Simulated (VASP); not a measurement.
# Mg9O8 (a cell with a defect) in VASP: relaxation of the atoms with PBE+D3(BJ)

Aim: the relaxation of the atoms of Mg9O8 (a cell with a defect) with PBE+D3(BJ).

Everything below comes from runs of VASP 6.6.1. Logs are shortened: lines on timing, memory, paths and dates and some standing lists are left out, and cuts for length are marked.

## Step 1: The cell of the first run

The cell holds a defect, 17 atoms: a = 5.538 Å, b = 5.538 Å, c = 5.538 Å, α = 60.00°, β = 60.00°, γ = 60.00°.

## Step 2: Relaxation of the atoms, PBE+D3(BJ)

File INCAR:

```
SYSTEM = Mg9O8
ALGO     = Normal         ! electronic algorithm
EDIFF    = 1E-7           ! SCF threshold, eV
EDIFFG   = -0.08          ! ionic threshold
ENCUT    = 520            ! plane-wave cutoff, eV
GGA      = PE             ! functional
IBRION   = 2              ! ionic algorithm
ISIF     = 2              ! what is computed and relaxed
ISMEAR   = -1             ! smearing method
IVDW     = 12             ! dispersion correction
LASPH    = .True.         ! aspherical terms in the spheres
LCHARG   = .False.        ! write CHGCAR
LREAL    = Auto         
LWAVE    = .False.        ! write WAVECAR
NELM     = 80             ! most SCF steps
NSW      = 45             ! ionic steps
PREC     = Accurate       ! precision mode
SIGMA    = 0.02           ! smearing width, eV
```

File KPOINTS:

```
k-points
0
Gamma
  2 2 2
  0 0 0
```

File POSCAR:

```
Mg9O8
1.0
    0.0000000000      3.9160000000      3.9160000000
    3.9160000000      0.0000000000      3.9160000000
    3.9160000000      3.9160000000      0.0000000000
Mg O
9 8
Direct
    0.0000000000      0.0000000000      0.0000000000
    0.0000000000      0.0000000000      0.5000000000
    0.0000000000      0.5000000000      0.0000000000
    0.0000000000      0.5000000000      0.5000000000
    0.5000000000      0.0000000000      0.0000000000
    0.5000000000      0.0000000000      0.5000000000
    0.5000000000      0.5000000000      0.0000000000
    0.5000000000      0.5000000000      0.5000000000
    0.1199799000      0.6378067000      0.1130877000
    0.2500000000      0.2500000000      0.2500000000
    0.2500000000      0.2500000000      0.7500000000
    0.2500000000      0.7500000000      0.2500000000
    0.2500000000      0.7500000000      0.7500000000
    0.7500000000      0.2500000000      0.2500000000
    0.7500000000      0.2500000000      0.7500000000
    0.7500000000      0.7500000000      0.2500000000
    0.7500000000      0.7500000000      0.7500000000
```

Potentials or basis: VASP PAW PBE potentials, release 64 (Mg, O).

Launch:

```console
> cat potpaw_PBE.64/Mg/POTCAR potpaw_PBE.64/O/POTCAR > POTCAR
> mpirun -np 1 vasp_std > vasp.out
```

OUTCAR:

```text
SYSTEM = Mg9O8
   EDIFF = 1E-7
   EDIFFG = -0.08
   ENCUT = 520
   GGA = PE
   IBRION = 2
   ISIF = 2
   ISMEAR = -1
   IVDW = 12
   LASPH = .True.
   LREAL = Auto
   NELM = 80
   NSW = 45
   PREC = Accurate
 IVDW          = 12

 ion  position               nearest neighbor table
   1  0.000  0.000  0.000-   9 1.64  11 1.96  12 1.96  13 1.96  14 1.96  15 1.96  16 1.96   3 2.77
                             5 2.77   2 2.77   2 2.77   4 2.77   6 2.77   3 2.77   4 2.77   7 2.77
   2  0.000  0.000  0.500-  10 1.96  12 1.96  13 1.96  14 1.96  15 1.96  17 1.96   1 2.77   4 2.77
                             6 2.77   1 2.77   3 2.77   5 2.77   3 2.77   4 2.77   8 2.77   5 2.77
   3  0.000  0.500  0.000-   9 1.68  10 1.96  11 1.96  13 1.96  14 1.96  16 1.96  17 1.96   4 2.77
                             7 2.77   1 2.77   2 2.77   4 2.77   8 2.77   1 2.77   2 2.77   5 2.77
   4  0.000  0.500  0.500-   9 1.75  10 1.96  11 1.96  12 1.96  15 1.96  16 1.96  17 1.96   3 2.77
                             8 2.77   2 2.77   1 2.77   3 2.77   7 2.77   1 2.77   2 2.77   6 2.77
   5  0.500  0.000  0.000-  10 1.96  11 1.96  12 1.96  15 1.96  16 1.96  17 1.96   1 2.77   6 2.77
                             7 2.77   2 2.77   6 2.77   8 2.77   3 2.77   7 2.77   8 2.77   1 2.77
   6  0.500  0.000  0.500-  10 1.96  11 1.96  13 1.96  14 1.96  16 1.96  17 1.96   2 2.77   5 2.77
                             8 2.77   1 2.77   5 2.77   7 2.77   4 2.77   7 2.77   8 2.77   1 2.77
   7  0.500  0.500  0.000-   9 1.72  10 1.96  12 1.96  13 1.96  14 1.96  15 1.96  17 1.96   5 2.77
                             8 2.77   3 2.77   4 2.77   6 2.77   8 2.77   1 2.77   5 2.77   6 2.77
   8  0.500  0.500  0.500-  11 1.96  12 1.96  13 1.96  14 1.96  15 1.96  16 1.96   4 2.77   6 2.77
                             7 2.77   3 2.77   5 2.77   7 2.77   2 2.77   5 2.77   6 2.77   2 2.77
   9  0.120  0.638  0.113-   1 1.64  13 1.64  16 1.67   3 1.68  12 1.72   7 1.72   4 1.75  10 1.75
                             2 3.18   5 3.20   6 3.20   8 3.22   6 3.23   5 3.24   8 3.25   2 3.26
  10  0.250  0.250  0.250-   9 1.75   3 1.96   4 1.96   5 1.96   6 1.96   7 1.96   2 1.96
  11  0.250  0.250  0.750-   1 1.96   3 1.96   4 1.96   5 1.96   6 1.96   8 1.96
  12  0.250  0.750  0.250-   9 1.72   2 1.96   4 1.96   5 1.96   7 1.96   8 1.96   1 1.96
  13  0.250  0.750  0.750-   9 1.64   2 1.96   3 1.96   6 1.96   7 1.96   8 1.96   1 1.96
  14  0.750  0.250  0.250-   1 1.96   2 1.96   3 1.96   6 1.96   7 1.96   8 1.96
  15  0.750  0.250  0.750-   1 1.96   2 1.96   4 1.96   5 1.96   7 1.96   8 1.96
  16  0.750  0.750  0.250-   9 1.67   3 1.96   4 1.96   5 1.96   6 1.96   8 1.96   1 1.96
  17  0.750  0.750  0.750-   2 1.96   3 1.96   4 1.96   5 1.96   6 1.96   7 1.96

 -----------------------------------------------------------------------------
|                                                                             |
|           W    W    AA    RRRRR   N    N  II  N    N   GGGG   !!!           |
|           W    W   A  A   R    R  NN   N  II  NN   N  G    G  !!!           |
|           W    W  A    A  R    R  N N  N  II  N N  N  G       !!!           |
|           W WW W  AAAAAA  RRRRR   N  N N  II  N  N N  G  GGG   !            |
|           WW  WW  A    A  R   R   N   NN  II  N   NN  G    G                |
|           W    W  A    A  R    R  N    N  II  N    N   GGGG   !!!           |
|                                                                             |
|     The distance between some ions is very small. Please check the          |
[... 160 lines left out ...]
   ISYM   =      2    0-nonsym 1-usesym 2-fastsym
   POTIM  = 0.5000    time-step for ionic-motion
   TEBEG  =    0.0;   TEEND  =   0.0 temperature during run
   PSTRESS=    0.0 pullay stress
   NELECT =      66.0000    total number of electrons
   NUPDOWN=      -1.0000    fix difference up-down
   EMIN   =  10.00;   EMAX   =-10.00  energy-range for DOS
   EFERMI =   0.00;   METHOD = LEGACY
   ISMEAR =    -1;   SIGMA  =   0.02  broadening in eV -4-tet -1-fermi 0-gaus
   EFERMI_NEDOS =   21; number of points for ismear=-14 and -15
   IALGO  =     38    algorithm
   IMIX   =      4    mixing-type and parameters
     AMIX     =   0.40;   BMIX     =  1.00
     AMIX_MAG =   1.60;   BMIX_MAG =  1.00
  volume/ion in A,a.u.               =       7.06        47.68
  Fermi-wavevector in a.u.,A,eV,Ry     =   1.340922  2.533975 24.464246  1.798071
  Thomas-Fermi vector in A             =   2.469196
   LORBIT       =      0    0 simple, 1 ext, 2 COOP (PROOUT), +10 PAW based schemes
   GGA     = PE    functional components
   LHFCALC =     F    Hartree Fock is set to
   AEXX    =    0.0000 exact exchange contribution
   IVDW    =    12    specifies the selected vdW correction
   LEPSILON=     F    determine dielectric tensor
   LRPA    =     F    only Hartree local field effects (RPA)
 conjugate gradient relaxation of ions
 non-spin polarized calculation
  energy-cutoff  :      520.00
  volume of cell :      120.10
 maximum number of plane-waves:      3287
 NGX is ok and might be reduce to    42

--------------------------------------- Ionic step        1  -------------------------------------------

 number of electron      66.0000014 magnetization

 Free energy of the ion-electron system (eV)
  ---------------------------------------------------
  ext. energy  EPLUGINS =         0.00000000
  ---------------------------------------------------
  free energy    TOTEN  =       -60.86023847 eV

  energy without entropy =      -60.84645982  energy(sigma->0) =      -60.85334914

------------------------ aborting loop because EDIFF is reached ----------------------------------------

 Edisp (eV)   -7.07664

 E8    (eV) :    -2.8114
[... 150 lines left out ...]
  FREE ENERGIE OF THE ION-ELECTRON SYSTEM (eV)
  ---------------------------------------------------
  free  energy   TOTEN  =       -73.9103432976 eV

  energy  without entropy=      -73.8932359192  energy(sigma->0) =      -73.90178961

[... ionic steps 4 to 10 ...]

--------------------------------------- Ionic step       11  -------------------------------------------

 number of electron      65.9999996 magnetization

------------------------ aborting loop because EDIFF is reached ----------------------------------------
[... 105 lines left out ...]
--------------------------------------- Ionic step       13  -------------------------------------------

 number of electron      65.9999996 magnetization

 Free energy of the ion-electron system (eV)
  ---------------------------------------------------
  ext. energy  EPLUGINS =         0.00000000
  ---------------------------------------------------
  free energy    TOTEN  =       -67.43215940 eV

  energy without entropy =      -67.42166577  energy(sigma->0) =      -67.42691258

 E-fermi :  14.1395     XC(G=0): -12.5453

 val. band max:       14.1266207717   @ k =   0.5000   0.5000   0.5000
 cond. band min:      14.1553544362   @ k =   0.5000   0.0000   0.0000
 fundamental gap:      0.0287336645
 Fermi energy:        14.1394813598

 k-point     1 :       0.0000    0.0000    0.0000
  band No.  band energies     occupation
      1     -13.0712      2.00000
      2     -11.3276      2.00000
      3     -11.2630      2.00000
      4     -11.2022      2.00000
      5     -11.0515      2.00000
      6     -10.5162      2.00000
[... 397 lines left out ...]
  FREE ENERGIE OF THE ION-ELECTRON SYSTEM (eV)
  ---------------------------------------------------
  free  energy   TOTEN  =       -74.5205991443 eV

  energy  without entropy=      -74.5101055148  energy(sigma->0) =      -74.51535233

 reached required accuracy - stopping structural energy minimisation
```

OSZICAR:

```text
N       E                     dE             d eps       ncg     rms          rms(c)
DAV:   1     0.409743924430E+03    0.40974E+03   -0.35410E+04   712   0.149E+03
DAV:   2    -0.539011236589E+02   -0.46365E+03   -0.45589E+03   864   0.325E+02
DAV:   3    -0.755938160564E+02   -0.21693E+02   -0.21405E+02   832   0.726E+01
[... 145 lines left out ...]
DAV:   2    -0.674321931331E+02   -0.22579E-03   -0.32501E-03   822   0.303E-01    0.338E-02
DAV:   3    -0.674321688736E+02    0.24260E-04   -0.64084E-05   808   0.463E-02    0.209E-02
DAV:   4    -0.674321591777E+02    0.96959E-05   -0.44242E-05   806   0.399E-02    0.529E-03
DAV:   5    -0.674321593552E+02   -0.17756E-06   -0.68475E-06   784   0.156E-02    0.309E-03
DAV:   6    -0.674321593972E+02   -0.41913E-07   -0.94905E-07   816   0.549E-03
  13 F= -.74520599E+02 E0= -.74515352E+02  d E =-.910450E-03
```

CONTCAR:

```text
Mg9O8
   1.00000000000000
     0.0000000000000000    3.9159999999999999    3.9159999999999999
     3.9159999999999999    0.0000000000000000    3.9159999999999999
     3.9159999999999999    3.9159999999999999    0.0000000000000000
  Mg              O
     9     8
Direct
     0.9777937409926590    0.0664343932739647    0.9775912300524764
     0.9989007496855501    0.0002524145474847    0.5006251675873356
     0.9786199320202257    0.4793834545513189    0.9783412819617319
     0.9797252427530524    0.4806516206911689    0.5593695654694991
     0.5006502749613517    0.0001735812303288    0.9989202961016965
     0.5003823020854999    0.0005608783639028    0.5003555722666119
[... 9 lines left out ...]
     0.7337294625182182    0.7531332898582570    0.2583049472273902
     0.7403046810533734    0.7785747571514933    0.7397498138663954

  0.00000000E+00  0.00000000E+00  0.00000000E+00
  0.00000000E+00  0.00000000E+00  0.00000000E+00
  0.00000000E+00  0.00000000E+00  0.00000000E+00
  0.00000000E+00  0.00000000E+00  0.00000000E+00
  0.00000000E+00  0.00000000E+00  0.00000000E+00
  0.00000000E+00  0.00000000E+00  0.00000000E+00
[... 9 lines left out ...]
  0.00000000E+00  0.00000000E+00  0.00000000E+00
  0.00000000E+00  0.00000000E+00  0.00000000E+00
```

It took 46 min on 1 thread of Intel Xeon 8259CL, shared host; peak memory 0.31 GiB.

What came out:

```
Free energy                  : -74.5206 eV
Pressure after relaxing      : 116.1 GPa
Largest force after relaxing : 0.064 eV/Å
Band gap on the k mesh       : zero (bands 33 and 34 overlap by 0.89 eV)
Dispersion energy per atom   : -0.417 eV
```

Forces on the atoms (eV/Å):
```
Mg   0.022 -0.043  0.031
Mg   0.002  0.011  0.001
Mg  -0.015 -0.040 -0.006
Mg   0.017 -0.009 -0.006
Mg   0.005  0.015 -0.004
Mg   0.013  0.007  0.012
Mg  -0.008 -0.015  0.019
Mg  -0.025  0.022 -0.025
Mg   0.000 -0.031  0.006
O    0.030  0.005  0.021
O    0.007  0.004 -0.018
O   -0.016  0.029 -0.027
O   -0.047  0.024  0.025
O   -0.023 -0.003  0.012
O   -0.002  0.005 -0.005
O    0.029  0.031 -0.048
O    0.012 -0.013  0.011
```

Final structure:
```
CELL_PARAMETERS angstrom
0.00000 3.91600 3.91600
3.91600 0.00000 3.91600
3.91600 3.91600 0.00000
ATOMIC_POSITIONS crystal
Mg 0.97779 0.06643 0.97759
Mg 0.99890 0.00025 0.50063
Mg 0.97862 0.47938 0.97834
Mg 0.97973 0.48065 0.55937
Mg 0.50065 0.00017 0.99892
Mg 0.50038 0.00056 0.50036
Mg 0.56093 0.48021 0.97904
Mg 0.50055 0.49835 0.50037
Mg 0.12255 0.63063 0.12012
O 0.25363 0.23985 0.25437
O 0.27943 0.24113 0.73907
O 0.25507 0.75197 0.25603
O 0.25843 0.75393 0.73176
O 0.73937 0.24083 0.27966
O 0.73992 0.24175 0.73942
O 0.73373 0.75313 0.25830
O 0.74030 0.77857 0.73975
```

Caveat: the k points lie up to 0.69 Å⁻¹ apart, too coarse for converged energies and pressures of a metal; the relaxation stopped at a loose force limit of 0.08 eV/Å, so its end isn't a converged minimum.

The gap in the log of VASP goes by the Fermi energy; the results here count the filled bands.